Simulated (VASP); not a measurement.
# BP in VASP: single point with PBE

Aim: the single point of BP with PBE.

Program: VASP 6.6.1. These are calculated values, not measurements. Logs are shortened: lines on timing, memory, paths and dates and some standing lists are left out, and cuts for length are marked.

## Step 1: The cell of the first run

The cell holds a slab with vacuum, 8 atoms: a = 3.209 Å, b = 3.209 Å, c = 24.515 Å, α = 90.00°, β = 90.00°, γ = 60.00°.

## Step 2: Single point, PBE

Input file INCAR:

```
ALGO = Normal ; DIPOL = 0.5 0.5 0.500
EDIFF = 1E-6 ; ENCUT = 420
GGA = PE ; GGA_COMPAT = False
IDIPOL = 3 ; ISIF = 2
ISMEAR = 1 ; LASPH = True
LCHARG = True ; LDIPOL = True
LELF = True ; LREAL = False
LVACPOTAV = True ; LVHAR = True
LWAVE = False ; NBANDS = 26
NELM = 120 ; NELMDL = -8
PREC = Accurate ; SIGMA = 0.1
```

Input file KPOINTS:

```
k-points
0
Gamma
  6 6 1
```

Input file POSCAR:

```
BP
1.0
    3.2088505730      0.0000000000      0.0000000000
    1.6044252865      2.7789461132      0.0000000000
    0.0000000000      0.0000000000     24.5150504451
B P
4 4
Direct
    0.0000000000      0.0000000000      0.3263301464
    0.3333333333      0.3333333333      0.4332039024
    0.6666666667      0.6666666667      0.5400776585
    0.0000000000      1.0000000000      0.6469514146
    0.3333333333      0.3333333333      0.3530485854
    0.6666666667      0.6666666667      0.4599223415
    1.0000000000      1.0000000000      0.5667960976
    0.3333333333      0.3333333333      0.6736698536
```

Potentials or basis: VASP PAW PBE potentials, release 64 (B, P).

The run is started by

```
cat potpaw_PBE.64/B/POTCAR potpaw_PBE.64/P/POTCAR > POTCAR
mpirun -np 1 vasp_std > vasp.out
```

OUTCAR:

```text
EDIFF = 1E-6
   ENCUT = 420
   GGA = PE
   ISIF = 2
   ISMEAR = 1
   LASPH = True
   LREAL = False
   NELM = 120
   NELMDL = -8
   PREC = Accurate

 ion  position               nearest neighbor table
   1  0.000  0.000  0.326-   5 1.97   5 1.97   5 1.97
   2  0.333  0.333  0.433-   5 1.97   6 1.97   6 1.97   6 1.97
   3  0.667  0.667  0.540-   6 1.97   7 1.97   7 1.97   7 1.97
   4  0.000  0.000  0.647-   7 1.97   8 1.97   8 1.97   8 1.97
   5  0.333  0.333  0.353-   2 1.97   1 1.97   1 1.97   1 1.97
   6  0.667  0.667  0.460-   3 1.97   2 1.97   2 1.97   2 1.97
   7  0.000  0.000  0.567-   4 1.97   3 1.97   3 1.97   3 1.97
   8  0.333  0.333  0.674-   4 1.97   4 1.97   4 1.97

  LATTYP: Found a hexagonal cell.
 ALAT       =     3.2088505730
 C/A-ratio  =     7.6398230105

  Lattice vectors:

 A1 = (  -1.6044252865,  -2.7789461132,   0.0000000000)
 A2 = (   3.2088505730,   0.0000000000,   0.0000000000)
 A3 = (   0.0000000000,   0.0000000000,  24.5150504451)

Analysis of symmetry for initial positions (statically):
=====================================================================
 Subroutine PRICEL returns:
 Original cell was already a primitive cell.

 Routine SETGRP: Setting up the symmetry group for a
 hexagonal supercell.

 Subroutine GETGRP returns: Found  6 space group operations
 (whereof  6 operations were pure point group operations)
 out of a pool of 24 trial point group operations.

The static configuration has the point symmetry C_3v.

Analysis of symmetry for dynamics (positions and initial velocities):
=====================================================================
 Subroutine PRICEL returns:
 Original cell was already a primitive cell.

 Routine SETGRP: Setting up the symmetry group for a
 hexagonal supercell.

 Subroutine GETGRP returns: Found  6 space group operations
 (whereof  6 operations were pure point group operations)
 out of a pool of 24 trial point group operations.

The dynamic configuration has the point symmetry C_3v.

 Subroutine INISYM returns: Found  6 space group operations
 (whereof  6 operations are pure point group operations),
 and found     1 'primitive' translations

----------------------------------------------------------------------------------------

                                     Primitive cell

  volume of cell :     218.6062
[... 92 lines left out ...]
   TEBEG  =    0.0;   TEEND  =   0.0 temperature during run
   PSTRESS=    0.0 pullay stress
   NELECT =      32.0000    total number of electrons
   NUPDOWN=      -1.0000    fix difference up-down
   EMIN   =  10.00;   EMAX   =-10.00  energy-range for DOS
   EFERMI =   0.00;   METHOD = LEGACY
   ISMEAR =     1;   SIGMA  =   0.10  broadening in eV -4-tet -1-fermi 0-gaus
   EFERMI_NEDOS =   21; number of points for ismear=-14 and -15
   IALGO  =     38    algorithm
   IMIX   =      4    mixing-type and parameters
     AMIX     =   0.40;   BMIX     =  1.00
     AMIX_MAG =   1.60;   BMIX_MAG =  1.00
  volume/ion in A,a.u.               =      27.33       184.40
  Fermi-wavevector in a.u.,A,eV,Ry     =   0.862788  1.630433 10.128216  0.744403
  Thomas-Fermi vector in A             =   1.980642
   LORBIT       =      0    0 simple, 1 ext, 2 COOP (PROOUT), +10 PAW based schemes
   GGA     = PE    functional components
   LHFCALC =     F    Hartree Fock is set to
   AEXX    =    0.0000 exact exchange contribution
   IVDW    =     0    specifies the selected vdW correction
   LEPSILON=     F    determine dielectric tensor
   LRPA    =     F    only Hartree local field effects (RPA)
 non-spin polarized calculation
 Methfessel and Paxton  Order N= 1 SIGMA  =   0.10
  energy-cutoff  :      420.00
  volume of cell :      218.61
 maximum number of plane-waves:      4341
 NGX is ok and might be reduce to    24

 dipolmoment           0.000000      0.000000     -0.003405 electrons x Angstroem

 number of electron      32.0000005 magnetization

 dipolmoment           0.000000      0.000000      0.050053 electrons x Angstroem

 Free energy of the ion-electron system (eV)
  ---------------------------------------------------
  ext. energy  EPLUGINS =         0.00000000
  ---------------------------------------------------
  free energy    TOTEN  =       -48.55350303 eV

  energy without entropy =      -48.54201934  energy(sigma->0) =      -48.54967513

 E-fermi :   0.2202     XC(G=0):  -5.4135

 val. band max:        0.2143672929   @ k =   0.3333   0.1667   0.0000
 cond. band min:       0.2259931103   @ k =  -0.3333   0.3333   0.0000
 fundamental gap:      0.0116258175
 Fermi energy:         0.2202284038

 k-point     1 :       0.0000    0.0000    0.0000
  band No.  band energies     occupation
      1     -15.3249      2.00000
      2     -14.3865      2.00000
      3     -13.3279      2.00000
      4     -12.0966      2.00000
      5      -8.1053      2.00000
      6      -5.8345      2.00000
[... 192 lines left out ...]
     25       8.2606      0.00000
     26       8.3233      0.00000

------------------------ aborting loop because EDIFF is reached ----------------------------------------

  FORCE on cell =-STRESS in cart. coord.  units (eV):
  Direction    XX          YY          ZZ          XY          YZ          ZX
  --------------------------------------------------------------------------------------
  -------------------------------------------------------------------------------------
  Total       -1.0401357     -1.0401357     -0.0279754      0.0000000      0.0000000      0.0000000
  in kB       -7.6232149     -7.6232149     -0.2050337      0.0000000      0.0000000      0.0000000
  external PRESSURE =      -5.1504878 kB  Pullay stress =       0.0000000 kB

 VOLUME and BASIS-vectors are now :
 -----------------------------------------------------------------------------
  energy-cutoff  :      420.00
  volume of cell :      218.61
      direct lattice vectors                 reciprocal lattice vectors
     3.208850573  0.000000000  0.000000000     0.311638070 -0.179924324  0.000000000
     1.604425286  2.778946113  0.000000000     0.000000000  0.359848647  0.000000000
     0.000000000  0.000000000 24.515050445     0.000000000  0.000000000  0.040791268

 POSITION                                       TOTAL-FORCE (eV/Angst)
 -----------------------------------------------------------------------------------
      0.00000      0.00000      8.00000         0.000000      0.000000      2.061653
      1.60443      0.92632     10.62002         0.000000      0.000000      0.599381
      3.20885      1.85263     13.24003         0.000000      0.000000      0.229652
      0.00000      0.00000     15.86005         0.000000      0.000000      0.780868
      1.60443      0.92632      8.65500         0.000000     -0.000000     -2.596587
      3.20885      1.85263     11.27502        -0.000000      0.000000     -0.270639
      0.00000      0.00000     13.89503        -0.000000      0.000000     -0.207683
      1.60443      0.92632     16.51505        -0.000000     -0.000000     -0.596645
 -----------------------------------------------------------------------------------
    total drift:                                0.000000      0.000000     -0.004316

  FREE ENERGIE OF THE ION-ELECTRON SYSTEM (eV)
  ---------------------------------------------------
  free  energy   TOTEN  =       -48.5535030326 eV

  energy  without entropy=      -48.5420193360  energy(sigma->0) =      -48.54967513

 vacuum level on the upper side and lower side of the slab         5.959         4.952
```

stdout:

```text
POSCAR found type information on POSCAR B P
 POSCAR found :  2 types and       8 ions
 scaLAPACK will be used
 LDA part: xc-table for (Slater+PW92), standard interpolation
 POSCAR, INCAR and KPOINTS ok, starting setup
 FFT: planning ... GRIDC
 FFT: planning ... GRID_SOFT
 FFT: planning ... GRID
 WAVECAR not read
 entering main loop
 -----------------------------------------------------------------------------
|                                                                             |
|           W    W    AA    RRRRR   N    N  II  N    N   GGGG   !!!           |
|           W    W   A  A   R    R  NN   N  II  NN   N  G    G  !!!           |
|           W    W  A    A  R    R  N N  N  II  N N  N  G       !!!           |
|           W WW W  AAAAAA  RRRRR   N  N N  II  N  N N  G  GGG   !            |
|           WW  WW  A    A  R   R   N   NN  II  N   NN  G    G                |
|           W    W  A    A  R    R  N    N  II  N    N   GGGG   !!!           |
|                                                                             |
|     Did not find any points to average over, which means that no vacuum     |
|     field-free region was found. Please increase the size of  your cell     |
|     in the dimension of the dipole correction to obtain accurate            |
|     workfunction values.                                                    |
|                                                                             |
 -----------------------------------------------------------------------------
```

It took 2.3 min on 1 thread of Intel Xeon (Emerald Rapids), shared host; peak memory 0.29 GiB.

Results:

* Free energy: -48.5535 eV
* Largest force: 2.597 eV/Å
* Band gap on the k mesh: zero (filled and empty bands overlap)

Forces in eV/Å, atoms in the order of the input:
```
B    0.000  0.000  2.062
B    0.000  0.000  0.599
B    0.000  0.000  0.230
B    0.000  0.000  0.781
P    0.000  0.000 -2.597
P    0.000  0.000 -0.271
P    0.000  0.000 -0.208
P    0.000  0.000 -0.597
```

Caveat: the k points lie up to 0.38 Å⁻¹ apart.
